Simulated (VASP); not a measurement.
Write the native input for VASP 6.6.1 that does the following.

- Task: relaxation of cell and atoms
- Functional: PBE
- Potentials or basis: VASP PAW PBE potentials, release 64 (B, Se)
- Cutoff: 500 eV
- k mesh: 6 × 6 × 4
- Occupations: gaussian, width 0.1 eV
- Spin: no spin polarisation
- Dipole correction: no
- Further INCAR settings: ALGO = Normal; EDIFF = 1e-07; IBRION = 2; EDIFFG = -0.04; NSW = 90; ISIF = 3

The structure of BSe lies in POSCAR:

```
BSe
1.0
    3.4582328200      0.0000000000      0.0000000000
   -1.7291164100      2.9949174800      0.0000000000
    0.0000000000      0.0000000000      5.6898782600
B Se
2 2
Direct
    0.3333333300      0.6666666700      0.3731349300
    0.6666666700      0.3333333300      0.8731349300
    0.3333333300      0.6666666700      0.0000000000
    0.6666666700      0.3333333300      0.5000000000
```

One way to write it, as run:

INCAR

```
SYSTEM = BSe
PREC = Accurate ; ENCUT = 500
EDIFF = 1E-7 ; ISMEAR = 0
SIGMA = 0.1 ; LREAL = .FALSE.
LASPH = .TRUE. ; NELM = 120
ALGO = Normal ; ISIF = 3
LWAVE = .FALSE. ; LCHARG = .FALSE.
GGA = PE ; IBRION = 2
NSW = 90 ; EDIFFG = -0.04
GGA_COMPAT = .FALSE. ; NELMIN = 4
```

KPOINTS

```
Automatic mesh
0
G
  6 6 4
  0 0 0
```

Potentials or basis: VASP PAW PBE potentials, release 64 (B, Se).

The run is started by

```console
$ cat potpaw_PBE.64/B/POTCAR potpaw_PBE.64/Se/POTCAR > POTCAR
$ mpirun -np 1 vasp_std > vasp.out
```

It gave:

```
Relaxed volume                        : 16.71 Å³/atom
Relaxed cell                          : a = 3.268 Å, b = 3.268 Å, c = 7.226 Å, α = 90.00°, β = 90.00°, γ = 120.00°
Space group after relaxing (to 0.1 Å) : P6_3mc (No. 186)
Energy gained by relaxing             : 172.2 meV/atom
Ionic steps                           : 21
Pressure after relaxing               : 0.0 GPa
Band gap on the k mesh                : zero (bands 9 and 10 overlap by 2.33 eV)
```

Caveat: a cell axis changed by over 15 % at a fixed basis, so the end point is rough.

Run time: 5.9 min on 1 thread of Intel Xeon 8481C, with other jobs on the host, peak memory 0.19 GiB.
